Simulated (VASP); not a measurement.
The system is Er2O.

```
Er O
1.0
     3.37654    0.00000    0.00000
    -1.68827    2.92417    0.00000
     0.00000    0.00000    5.50364
Er O
2 1
Direct
  0.33333 0.66667 0.23300
  0.66667 0.33333 0.76700
  0.00000 0.00000 0.00000
```

The cell was built from a structure type or drawn by symmetry, and may not be a known phase.

```yaml
Program: VASP 6.6.1
Task: relaxation of cell and atoms
Functional: PBE
Potentials_or_basis: VASP PAW PBE potentials, release 64 (Er_3, O), 4f in core
Cutoff: 600 eV
k_mesh: 6 × 6 × 4
Occupations: gaussian, width 0.1 eV
Spin: no spin polarisation
```

At the start: pressure 10.2 GPa; volume 18.11 Å³/atom.

Task: How do energy, volume and symmetry change on relaxing?

Result: Over 6 steps the energy falls by 55.2 meV/atom and the volume is 19.74 Å³/atom (+9.0 %); space group P-3m1 (No. 164, to 0.1 Å) before and after.

The path:
```csv
step,energy change (eV),largest force (eV/Å),pressure (GPa),volume (Å³)
1,0.0000,0.6913,10.16,54.34
2,-0.0752,0.2526,-5.86,63.89
3,-0.1645,0.0842,-0.16,59.55
4,-0.1645,0.0945,0.00,59.44
5,-0.1651,0.0603,0.05,59.36
6,-0.1655,0.0002,0.14,59.22
```

Final structure:
```cif
data_structure
_symmetry_space_group_name_H-M 'P 1'
_symmetry_Int_Tables_number 1
_cell_length_a 3.4744
_cell_length_b 3.4744
_cell_length_c 5.6649
_cell_angle_alpha 90.000
_cell_angle_beta 90.000
_cell_angle_gamma 120.000
_cell_volume 59.22
loop_
_atom_site_label
_atom_site_type_symbol
_atom_site_fract_x
_atom_site_fract_y
_atom_site_fract_z
_atom_site_occupancy
Er1 Er 0.33333 0.66667 0.23838 1
Er2 Er 0.66667 0.33333 0.76162 1
O1 O 0.00000 0.00000 0.00000 1
```

Caveat: the run has no spin polarisation.

The PBE cell relaxation behind this (3 atoms in its input) needed 70 s (wall time) on one MPI rank of Intel Xeon 6975P-C (Granite Rapids). Command: `mpirun -np 1 vasp_std > vasp.out`. The host was shared with other jobs.
